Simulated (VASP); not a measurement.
A run of VASP 6.6.1:

File INCAR:

```
SYSTEM = Li14Nb16AlO48
PREC = Accurate
ENCUT = 650
EDIFF = 1E-6
ISMEAR = -1
SIGMA = 0.01
LREAL = Auto
LASPH = .TRUE.
NELM = 120
ALGO = Normal
ISIF = 2
LWAVE = .FALSE.
LCHARG = .FALSE.
GGA = PE
NBANDS = 316
NELECT = 540.0
GGA_COMPAT = .FALSE.
```

KPOINTS

```
Automatic mesh
0
Gamma
  1 1 1
  0.25 0.25 0.25
```

File POSCAR:

```
Li14Nb16AlO48
1.0
    5.1899002700      2.9963903200      9.3444465000
   -5.1899002700      2.9963903200      9.3444465000
    0.0000000000     -5.9927806400      9.3444465000
Li Nb O Al
14 16 48 1
Direct
    0.3588020100      0.3587182300      0.3592532900
    0.1078107900      0.1061369300      0.1105758600
    0.1109202000      0.1120398200      0.6029515600
    0.3618752100      0.8591627700      0.3582786400
    0.1101111100      0.6039918500      0.1114016100
    0.3602428600      0.8663798900      0.8590745400
    0.1019446000      0.6150455500      0.6079374600
    0.8566511900      0.3659074700      0.3579590400
    0.6024992800      0.1106583400      0.1126102200
    0.8585582700      0.3626471000      0.8629875200
    0.6094775400      0.1055144200      0.6098965700
    0.8642630200      0.8596058400      0.3614261600
    0.6154147000      0.6115765100      0.1085379500
    0.8543482200      0.8531780400      0.8580497200
    0.4910073200      0.4958227700      0.5052134400
    0.2505499400      0.2484212000      0.2473816800
    0.5034035400      0.4967027700      0.9981481000
    0.2455435400      0.2516658100      0.7495162800
    0.4951409900      1.0001600800      0.5044339000
    0.2518269900      0.7496044300      0.2461530700
    0.4929472800      1.0069340400      0.9942341800
    0.2408625000      0.7511529900      0.7578237200
    0.9995878100      0.5043091800      0.4955895500
    0.7486684500      0.2494265300      0.2500185600
    1.0050393700      0.4915289000      0.9981218400
    0.7534772500      0.2436999000      0.7512213700
    1.0002045200      1.0000368800      0.4959101700
    0.7517183900      0.7574117000      0.2399742600
    0.9996575700      1.0015358500      0.9990997200
    0.7487728700      0.7500579000      0.7514072400
    0.1351657300      0.3246585900      0.4445205000
    0.3240206900      0.4448577800      0.1354375500
    0.4448559400      0.1369671000      0.3240274200
    0.1927567100      0.0716684800      0.3919523500
    0.3944257900      0.1826547600      0.0798582600
    0.0720506800      0.3904832900      0.1922269400
    0.1321593700      0.3141642700      0.9467735500
    0.3121192200      0.4489604300      0.6339877900
    0.4434318000      0.1354714600      0.8158853100
    0.1903652900      0.0713440300      0.8886874900
    0.3866459600      0.1935599300      0.5712694800
    0.0663772800      0.3885982900      0.6944061900
    0.1411178700      0.8211050900      0.4432591600
    0.3188304100      0.9450520700      0.1381291100
    0.4455708600      0.6399789000      0.3218572100
    0.1931118900      0.5726735600      0.3880069000
    0.3887409000      0.6950690200      0.0676114200
    0.0719373300      0.8902299600      0.1920850400
    0.1437820700      0.8204921600      0.9433719300
    0.3178114200      0.9471094600      0.6430604800
    0.4693882500      0.6309386900      0.8000488100
    0.1822576400      0.5803335800      0.8956143600
    0.4030771400      0.6899375500      0.5756288700
    0.0726408800      0.8880438000      0.6928908700
    0.6369021500      0.3205194800      0.4481734500
    0.8209641100      0.4433962600      0.1433861100
    0.9440952600      0.1394037400      0.3192008700
    0.6938724400      0.0704681600      0.3897808200
    0.8876306400      0.1927985500      0.0718655800
    0.5711416400      0.3898366800      0.1926705400
    0.6431951500      0.3190582600      0.9450437600
    0.8013336800      0.4713295500      0.6307288400
    0.9419500000      0.1436541300      0.8196868400
    0.6924790500      0.0731815700      0.8850652300
    0.8913399100      0.1952816700      0.5705585900
    0.5824959200      0.4066914400      0.6816012400
    0.6300709900      0.8018525900      0.4707469800
    0.8189893400      0.9448652000      0.1438528500
    0.9469309000      0.6447201600      0.3178024800
    0.6929630500      0.5772386600      0.4013318200
    0.8838557400      0.6955376900      0.0715576600
    0.5704728100      0.8897093700      0.1957256200
    0.6397130700      0.8236771900      0.9446433200
    0.8222199900      0.9453565600      0.6397654800
    0.9448964900      0.6382406300      0.8226281600
    0.6953147100      0.5708179400      0.8919277600
    0.8914392600      0.6973577600      0.5713923500
    0.5704603100      0.8916189600      0.6961836700
    0.6045364200      0.6042951500      0.6001331900
```

Potentials or basis: VASP PAW PBE potentials, release 64 (Li_sv, Nb_sv, O, Al).

The run is started by

```bash
$ cat potpaw_PBE.64/Li_sv/POTCAR potpaw_PBE.64/Nb_sv/POTCAR potpaw_PBE.64/O/POTCAR potpaw_PBE.64/Al/POTCAR > POTCAR
$ mpirun -np 1 vasp_std > vasp.out
```

Hardware: 1 thread of Intel(R) Xeon(R) Platinum 8488C (Sapphire Rapids), with other jobs on the host.

Q: How long does it take, and how much memory?

A: It took 34 min on 1 thread of Intel(R) Xeon(R) Platinum 8488C (Sapphire Rapids) (shared host), peak memory 1.8 GiB. Counts: scf iterations 17, k points 1.
